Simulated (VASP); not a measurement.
# TiO2: relaxation of cell and atoms with PBE

Crystal: TiO2.

```
Ti O
1.0
     4.51807    0.00000    0.00000
     0.00000    4.51807    0.00000
     0.00000    0.00000    2.85247
Ti O
2 4
Direct
  0.00000 0.00000 0.00000
  0.50000 0.50000 0.50000
  0.30500 0.30500 0.00000
  0.69500 0.69500 0.00000
  0.80500 0.19500 0.50000
  0.19500 0.80500 0.50000
```

| Property | Result |
| --- | --- |
| Program | VASP 6.6.1 |
| Task | relaxation of cell and atoms |
| Functional | PBE |
| Potentials or basis | VASP PAW PBE potentials, release 64 (Ti_sv, O) |
| Cutoff | 600 eV |
| k mesh | 4 × 4 × 6 |
| Occupations | gaussian, width 0.01 eV |
| Spin | no spin polarisation |
| Dipole correction | no |
| Further INCAR settings | ALGO = Normal; EDIFF = 1e-07; IBRION = 2; EDIFFG = -0.01; NSW = 80; ISIF = 3 |

```
Relaxed volume                        : 10.67 Å³/atom
Relaxed cell                          : a = 4.645 Å, b = 4.645 Å, c = 2.969 Å, α = 90.00°, β = 90.00°, γ = 90.00°
Space group after relaxing (to 0.1 Å) : P4_2/mnm (No. 136)
Energy gained by relaxing             : 77.4 meV/atom
Ionic steps                           : 9
Pressure after relaxing               : 0.0 GPa
Band gap on the k mesh                : 1.82 eV
```

Stress tensor (GPa, compression positive):
```
 0.03  0.00  0.00
 0.00  0.03  0.00
 0.00  0.00 -0.13
```

Step by step:
| step | energy change (eV) | largest force (eV/Å) | pressure (GPa) | volume (Å³) |
| --- | --- | --- | --- | --- |
| 1 | 0.0000 | 0.6050 | 26.91 | 58.23 |
| 2 | 0.3614 | 0.7540 | -23.44 | 73.05 |
| 3 | -0.4578 | 0.2463 | -0.53 | 64.01 |
| 4 | -0.4583 | 0.2273 | 0.17 | 63.82 |
| 5 | -0.4583 | 0.2155 | 0.59 | 63.70 |
| 6 | -0.4638 | 0.0535 | 0.30 | 63.90 |
| 7 | -0.4643 | 0.0062 | 0.20 | 63.98 |
| 8 | -0.4643 | 0.0080 | -0.20 | 64.09 |
| 9 | -0.4643 | 0.0017 | -0.03 | 64.04 |

Final structure:
```
CELL_PARAMETERS angstrom
4.64451 0.00000 0.00000
0.00000 4.64451 0.00000
0.00000 0.00000 2.96887
ATOMIC_POSITIONS crystal
Ti 0.00000 0.00000 0.00000
Ti 0.50000 0.50000 0.50000
O 0.30499 0.30499 0.00000
O 0.69501 0.69501 0.00000
O 0.80499 0.19501 0.50000
O 0.19501 0.80499 0.50000
```

Levels at points of the mesh, in eV from the valence-band top:
```
           k point  band 20  band 21  band 22  band 23  band 24  band 25  band 26  band 27  band 28
(0.00, 0.00, 0.00)    -1.90    -0.67    -0.43    -0.43     0.00     1.82     2.10     2.37     2.44
(0.50, 0.00, 0.00)    -2.98    -1.56    -1.56    -0.71    -0.71     2.46     2.46     2.93     2.93
(0.50, 0.50, 0.00)    -2.11    -1.26    -1.26    -1.04    -1.04     1.85     1.85     2.46     2.46
(0.00, 0.00, 0.50)    -2.73    -2.23    -2.23    -1.40    -1.40     2.87     2.87     3.11     3.11
(0.50, 0.00, 0.50)    -2.33    -1.98    -1.98    -0.99    -0.99     1.87     1.87     3.13     3.13
(0.50, 0.50, 0.50)    -2.71    -1.21    -1.21    -0.67    -0.67     2.52     2.52     3.13     3.13
```

Run time: 5.5 min on 1 thread of Intel Xeon 8481C (shared host), peak memory 0.21 GiB.

A k mesh can miss the band edges.
